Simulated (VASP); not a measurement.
A run of VASP 6.6.1 is set up as follows.

INCAR

```
SYSTEM = K
PREC = Accurate
ENCUT = 500
EDIFF = 1E-6
ISMEAR = -1
SIGMA = 0.1
LREAL = .False.
LASPH = .True.
NELM = 120
ALGO = Normal
ISIF = 2
LWAVE = .False.
LCHARG = .False.
GGA = PS
NBANDS = 26
GGA_COMPAT = .False.
```

File KPOINTS:

```
regular mesh
0
Gamma
  6 6 2
  0 0 0
```

POSCAR

```
K
1.0
    4.7364301230      0.0000000000      0.0000000000
   -2.3682150615      4.1018688293      0.0000000000
    0.0000000000      0.0000000000     15.5938340601
K
4
Direct
    0.0000000000      0.0000000000      0.0000000000
    0.3333333333      0.6666666667      0.7500000000
    0.0000000000      0.0000000000      0.5000000000
    0.6666666667      0.3333333333      0.2500000000
```

Potentials or basis: VASP PAW PBE potentials, release 64 (K_sv).

Run with:

```console
$ cat potpaw_PBE.64/K_sv/POTCAR > POTCAR
$ mpirun -np 1 vasp_std > vasp.out
```

(1) What does it give for the pressure?

(2) What does it give for the band gap on the k mesh?

Answers

(1) -0.2 GPa.

(2) zero (bands 18 and 19 overlap by 2.33 eV).

Caveat: the PAW data sets were made with another functional, which shifts forces and pressure a little.

Timing: the PBEsol single point behind this (4 atoms in its input) needed 1.9 min (wall time) on one MPI rank of Intel Xeon 8481C. The host was shared with other jobs.
